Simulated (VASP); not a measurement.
# Ge in VASP: single point with PBE

Aim: the single point of Ge with PBE.

Everything below comes from runs of VASP 6.6.1. Logs are shortened: lines on timing, memory, paths and dates and some standing lists are left out, and cuts for length are marked.

## Step 1: The cell of the first run

The cell holds a sheet with vacuum, 2 atoms: a = 3.978 Å, b = 3.978 Å, c = 16.629 Å, α = 90.00°, β = 90.00°, γ = 120.00°.

## Step 2: Single point, PBE

The input, INCAR:

```
ALGO = Normal
DIPOL = 0.5 0.5 0.500
EDIFF = 1E-6
ENCUT = 410
GGA = PE
GGA_COMPAT = False
IDIPOL = 3
ISIF = 2
ISMEAR = 0
LASPH = True
LCHARG = True
LDIPOL = True
LELF = True
LREAL = False
LVACPOTAV = True
LVHAR = True
LWAVE = False
NBANDS = 21
NELM = 120
NELMDL = -8
PREC = Accurate
SIGMA = 0.03
```

The input, KPOINTS:

```
k-points
0
Gamma
  12 12 1
```

The input, POSCAR:

```
Ge
1.0
    3.9778889502      0.0000000000      0.0000000000
   -1.9889444751      3.4449528843      0.0000000000
    0.0000000000      0.0000000000     16.6288318490
Ge
2
Direct
    0.3333333333      0.6666666667      0.4810921220
    0.6666666667      0.3333333333      0.5189078780
```

Potentials or basis: VASP PAW PBE potentials, release 64 (Ge_d).

On the command line:

```bash
$ cat potpaw_PBE.64/Ge_d/POTCAR > POTCAR
$ mpirun -np 1 vasp_std > vasp.out
```

OUTCAR:

```text
EDIFF = 1E-6
   ENCUT = 410
   GGA = PE
   ISIF = 2
   ISMEAR = 0
   LASPH = True
   LREAL = False
   NELM = 120
   NELMDL = -8
   PREC = Accurate

 ion  position               nearest neighbor table
   1  0.333  0.667  0.481-   2 2.38   2 2.38   2 2.38
   2  0.667  0.333  0.519-   1 2.38   1 2.38   1 2.38

  LATTYP: Found a hexagonal cell.
 ALAT       =     3.9778889502
 C/A-ratio  =     4.1803157547

  Lattice vectors:

 A1 = (   3.9778889502,   0.0000000000,   0.0000000000)
 A2 = (  -1.9889444751,   3.4449528843,   0.0000000000)
 A3 = (   0.0000000000,   0.0000000000,  16.6288318490)

Analysis of symmetry for initial positions (statically):
=====================================================================
 Subroutine PRICEL returns:
 Original cell was already a primitive cell.

 Routine SETGRP: Setting up the symmetry group for a
 hexagonal supercell.

 Subroutine GETGRP returns: Found 12 space group operations
 (whereof 12 operations were pure point group operations)
 out of a pool of 24 trial point group operations.

The static configuration has the point symmetry D_3d.

Analysis of symmetry for dynamics (positions and initial velocities):
=====================================================================
 Subroutine PRICEL returns:
 Original cell was already a primitive cell.

 Routine SETGRP: Setting up the symmetry group for a
 hexagonal supercell.

 Subroutine GETGRP returns: Found 12 space group operations
 (whereof 12 operations were pure point group operations)
 out of a pool of 24 trial point group operations.

The dynamic configuration has the point symmetry D_3d.

 Subroutine INISYM returns: Found 12 space group operations
 (whereof 12 operations are pure point group operations),
 and found     1 'primitive' translations

----------------------------------------------------------------------------------------

                                     Primitive cell

  volume of cell :     227.8755

  direct lattice vectors                    reciprocal lattice vectors
     3.977888950  0.000000000  0.000000000     0.251389622  0.145139866  0.000000000
    -1.988944475  3.444952884  0.000000000     0.000000000  0.290279732  0.000000000
     0.000000000  0.000000000 16.628831849     0.000000000  0.000000000  0.060136515

  length of vectors
     3.977888950  3.977888950 16.628831849     0.290279732  0.290279732  0.060136515

  position of ions in fractional coordinates (direct lattice)
     0.333333333  0.666666667  0.481092122
     0.666666667  0.333333333  0.518907878

  ion indices of the primitive-cell ions
   primitive index   ion index
                 1           1
                 2           2

----------------------------------------------------------------------------------------

 KPOINTS: k-points

Automatic generation of k-mesh.
 Grid dimensions read from file:
 generate k-points for:   12   12    1

 Generating k-lattice:

  Cartesian coordinates                     Fractional coordinates (reciprocal lattice)
     0.020949135  0.012094989  0.000000000     0.083333333  0.000000000  0.000000000
     0.000000000  0.024189978  0.000000000     0.000000000  0.083333333  0.000000000
     0.000000000  0.000000000  0.060136515     0.000000000  0.000000000  1.000000000

  Length of vectors
     0.024189978  0.024189978  0.060136515

  Shift w.r.t. Gamma in fractional coordinates (k-lattice)
     0.000000000  0.000000000  0.000000000

 Subroutine IBZKPT returns following result:
 ===========================================

 Found     19 irreducible k-points:

 Following reciprocal coordinates:
            Coordinates               Weight
  0.000000  0.000000  0.000000      1.000000
  0.083333  0.000000  0.000000      6.000000
  0.166667  0.000000  0.000000      6.000000
  0.250000  0.000000  0.000000      6.000000
  0.333333  0.000000  0.000000      6.000000
  0.416667  0.000000  0.000000      6.000000
[... 11 lines left out ...]
  0.333333  0.250000  0.000000     12.000000
  0.333333  0.333333  0.000000      2.000000
   k-points           NKPTS =     19   k-points in BZ     NKDIM =     19   number of bands    NBANDS=     21
   number of dos      NEDOS =    301   number of ions     NIONS =      2
   total plane-waves  NPLWV =  87808
   dimension x,y,z NGX =    28 NGY =   28 NGZ =  112
   dimension x,y,z NGXF=    56 NGYF=   56 NGZF=  224
   ions per type =               2
   NGX,Y,Z   is equivalent  to a cutoff of  11.70, 11.70, 11.20 a.u.
   NGXF,Y,Z  is equivalent  to a cutoff of  23.40, 23.40, 22.39 a.u.
 SYSTEM =  unknown system
   PREC   = accura    normal or accurate (medium, high low for compatibility)
   ISTART =      0    job   : 0-new  1-cont  2-samecut
   ICHARG =      2    charge: 1-file 2-atom 10-const
   ISPIN  =      1    spin polarized calculation?
   LNONCOLLINEAR =      F non collinear calculations
   LSORBIT =      F    spin-orbit coupling
   LASPH  =      T    aspherical Exc in radial PAW
   ENCUT  =  410.0 eV  30.13 Ry    5.49 a.u.   6.57  6.57 27.45*2*pi/ulx,y,z
   NELM   =    120;   NELMIN=  2; NELMDL= -8     # of ELM steps
   EDIFF  = 0.1E-05   stopping-criterion for ELM
   LREAL  =      F    real-space projection
   EDIFFG = 0.1E-04   stopping-criterion for IOM
   NSW    =      0    number of steps for IOM
   IBRION =     -1    ionic relax: 0-MD 1-quasi-New 2-CG
   NFREE  =      0    steps in history (QN), initial steepest desc. (CG)
   ISIF   =      2    stress and relaxation
   ISYM   =      2    0-nonsym 1-usesym 2-fastsym
   POTIM  = 0.5000    time-step for ionic-motion
   TEBEG  =    0.0;   TEEND  =   0.0 temperature during run
   PSTRESS=    0.0 pullay stress
   NELECT =      28.0000    total number of electrons
   NUPDOWN=      -1.0000    fix difference up-down
   EMIN   =  10.00;   EMAX   =-10.00  energy-range for DOS
   EFERMI =   0.00;   METHOD = LEGACY
   ISMEAR =     0;   SIGMA  =   0.03  broadening in eV -4-tet -1-fermi 0-gaus
   EFERMI_NEDOS =   21; number of points for ismear=-14 and -15
   IALGO  =     38    algorithm
   IMIX   =      4    mixing-type and parameters
     AMIX     =   0.40;   BMIX     =  1.00
     AMIX_MAG =   1.60;   BMIX_MAG =  1.00
  volume/ion in A,a.u.               =     113.94       768.89
  Fermi-wavevector in a.u.,A,eV,Ry     =   0.813882  1.538015  9.012559  0.662404
  Thomas-Fermi vector in A             =   1.923688
   LORBIT       =      0    0 simple, 1 ext, 2 COOP (PROOUT), +10 PAW based schemes
   GGA     = PE    functional components
   LHFCALC =     F    Hartree Fock is set to
   AEXX    =    0.0000 exact exchange contribution
   IVDW    =     0    specifies the selected vdW correction
   LEPSILON=     F    determine dielectric tensor
   LRPA    =     F    only Hartree local field effects (RPA)
 non-spin polarized calculation
 Gauss-broadening in eV      SIGMA  =   0.03
  energy-cutoff  :      410.00
  volume of cell :      227.88
 maximum number of plane-waves:      4387
 NGX is ok and might be reduce to    28

 dipolmoment           0.000000      0.000000      0.000000 electrons x Angstroem

 number of electron      27.9999993 magnetization

 dipolmoment           0.000000      0.000000     -0.000000 electrons x Angstroem

 Free energy of the ion-electron system (eV)
  ---------------------------------------------------
  ext. energy  EPLUGINS =         0.00000000
  ---------------------------------------------------
  free energy    TOTEN  =        -8.05216886 eV

  energy without entropy =       -8.05169870  energy(sigma->0) =       -8.05193378

 E-fermi :  -2.6205     XC(G=0):  -2.7635

 val. band max:       -2.6205124752   @ k =   0.3333   0.3333   0.0000
 cond. band min:      -2.6205124500   @ k =   0.3333   0.3333   0.0000
 fundamental gap:      0.0000000252
 Fermi energy:        -2.6205124626

 k-point     1 :       0.0000    0.0000    0.0000
  band No.  band energies     occupation
      1     -27.2160      2.00000
      2     -27.2160      2.00000
      3     -27.1631      2.00000
      4     -27.1631      2.00000
      5     -27.1620      2.00000
      6     -27.0641      2.00000
[... 13 lines left out ...]
     20       1.8846      0.00000
     21       3.1382      0.00000

 k-point     2 :       0.0833    0.0000    0.0000
  band No.  band energies     occupation
      1     -27.2212      2.00000
      2     -27.2204      2.00000
      3     -27.1722      2.00000
      4     -27.1578      2.00000
      5     -27.1491      2.00000
      6     -27.0599      2.00000
[... 13 lines left out ...]
     20       1.9556      0.00000
     21       3.1128      0.00000

 k-point     3 :       0.1667    0.0000    0.0000
  band No.  band energies     occupation
      1     -27.2310      2.00000
      2     -27.2294      2.00000
      3     -27.1816      2.00000
      4     -27.1468      2.00000
      5     -27.1341      2.00000
      6     -27.0487      2.00000
[... 13 lines left out ...]
     20       2.3857      0.00000
     21       3.0262      0.00000

 k-point     4 :       0.2500    0.0000    0.0000
  band No.  band energies     occupation
      1     -27.2389      2.00000
      2     -27.2378      2.00000
      3     -27.1924      2.00000
      4     -27.1364      2.00000
      5     -27.1228      2.00000
      6     -27.0349      2.00000
[... 13 lines left out ...]
     20       3.3790      0.00000
     21       3.4877      0.00000

 k-point     5 :       0.3333    0.0000    0.0000
  band No.  band energies     occupation
      1     -27.2438      2.00000
      2     -27.2422      2.00000
      3     -27.2038      2.00000
      4     -27.1296      2.00000
      5     -27.1176      2.00000
      6     -27.0279      2.00000
[... 13 lines left out ...]
     20       4.1984      0.00000
     21       4.6681      0.00000
[... 262 lines left out ...]
     20       5.0116      0.00000
     21       5.2388      0.00000

 k-point    17 :       0.2500    0.2500    0.0000
  band No.  band energies     occupation
      1     -27.2706      2.00000
      2     -27.2298      2.00000
      3     -27.2144      2.00000
      4     -27.1262      2.00000
      5     -27.0690      2.00000
      6     -27.0497      2.00000
[... 13 lines left out ...]
     20       4.1328      0.00000
     21       4.4310      0.00000

 k-point    18 :       0.3333    0.2500    0.0000
  band No.  band energies     occupation
      1     -27.2767      2.00000
      2     -27.2259      2.00000
      3     -27.2195      2.00000
      4     -27.1211      2.00000
      5     -27.0657      2.00000
      6     -27.0446      2.00000
[... 13 lines left out ...]
     20       4.5916      0.00000
     21       4.9781      0.00000

 k-point    19 :       0.3333    0.3333    0.0000
  band No.  band energies     occupation
      1     -27.2804      2.00000
      2     -27.2225      2.00000
      3     -27.2225      2.00000
      4     -27.1188      2.00000
      5     -27.0495      2.00000
      6     -27.0495      2.00000
[... 13 lines left out ...]
     20       4.2903      0.00000
     21       4.4767      0.00000

------------------------ aborting loop because EDIFF is reached ----------------------------------------

  FORCE on cell =-STRESS in cart. coord.  units (eV):
  Direction    XX          YY          ZZ          XY          YZ          ZX
  --------------------------------------------------------------------------------------
  -------------------------------------------------------------------------------------
  Total        1.0610630      1.0610630      0.0516339      0.0000000      0.0000000     -0.0000000
  in kB        7.4602619      7.4602619      0.3630343      0.0000000      0.0000000     -0.0000000
  external PRESSURE =       5.0945194 kB  Pullay stress =       0.0000000 kB

 VOLUME and BASIS-vectors are now :
 -----------------------------------------------------------------------------
  energy-cutoff  :      410.00
  volume of cell :      227.88
      direct lattice vectors                 reciprocal lattice vectors
     3.977888950  0.000000000  0.000000000     0.251389622  0.145139866  0.000000000
    -1.988944475  3.444952884  0.000000000     0.000000000  0.290279732  0.000000000
     0.000000000  0.000000000 16.628831849     0.000000000  0.000000000  0.060136515

 POSITION                                       TOTAL-FORCE (eV/Angst)
 -----------------------------------------------------------------------------------
     -0.00000      2.29664      8.00000         0.000000      0.000000     -0.260979
      1.98894      1.14832      8.62883        -0.000000     -0.000000      0.260979
 -----------------------------------------------------------------------------------
    total drift:                                0.000000      0.000000      0.000000

  FREE ENERGIE OF THE ION-ELECTRON SYSTEM (eV)
  ---------------------------------------------------
  free  energy   TOTEN  =        -8.0521688560 eV

  energy  without entropy=       -8.0516986980  energy(sigma->0) =       -8.05193378

 vacuum level on the upper side and lower side of the slab         1.823         1.823
```

Run time: 47 s. Hardware: 1 thread of Intel Xeon 8481C, shared host; peak memory 0.28 GiB.

What came out:

```yaml
Free_energy: -8.0522 eV
Largest_force: 0.261 eV/Å
Band_gap_on_the_k_mesh: zero (filled and empty bands touch)
```

Forces in eV/Å, atoms in the order of the input:
```
Ge   0.000  0.000 -0.261
Ge   0.000  0.000  0.261
```
